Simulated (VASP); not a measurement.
Set up this calculation in VASP 6.6.1, as the native input.

```yaml
Task: single point
Functional: PBE
Dispersion: D3(BJ)
Potentials_or_basis: VASP PAW PBE potentials, release 64 (B, P)
Cutoff: 420 eV
k_mesh: 9 × 9 × 1
Occupations: gaussian, width 0.05 eV
Spin: no spin polarisation
Dipole_correction: yes
Further_INCAR_settings: ALGO = Normal; EDIFF = 1e-06; NBANDS = 16; NELMDL = -8
```

The structure of BP lies in POSCAR:

```
BP
1.0
    3.2059828625      0.0000000000      0.0000000000
   -1.6029914312      2.7764626030      0.0000000000
    0.0000000000      0.0000000000     17.5000000000
B P
2 2
Direct
    0.3333333333      0.6666666667      0.2571428571
    0.7777777778      0.2222222222      0.4274285714
    0.6666666667      0.3333333333      0.2571428571
    1.1111111111     -0.1111111111      0.4274285714
```

This cell differs from its parent crystal: layers slid over each other.

The input as run:

INCAR

```
ALGO = Normal
DIPOL = 0.5 0.5 0.342
EDIFF = 1E-6
ENCUT = 420
GGA = PE
GGA_COMPAT = False
IDIPOL = 3
ISIF = 2
ISMEAR = 0
IVDW = 12
LASPH = True
LCHARG = False
LDIPOL = True
LREAL = False
LWAVE = False
NBANDS = 16
NELM = 120
NELMDL = -8
PREC = Accurate
SIGMA = 0.05
```

KPOINTS

```
k-points
0
Gamma
  9 9 1
```

Potentials or basis: VASP PAW PBE potentials, release 64 (B, P).

Command:

```console
$ cat potpaw_PBE.64/B/POTCAR potpaw_PBE.64/P/POTCAR > POTCAR
$ mpirun -np 1 vasp_std > vasp.out
```

It gave:

* Largest force: 0.549 eV/Å
* Band gap on the k mesh: 0.47 eV (least direct gap 0.82 eV)
* Dispersion energy per atom: -0.202 eV

Caveat: the cell differs from its parent crystal (layers slid over each other); semilocal functionals underestimate gaps, and a narrow one can read as zero.

Run time: 56 s on 1 thread of Intel Xeon 8481C, on a shared host, peak memory 0.26 GiB.
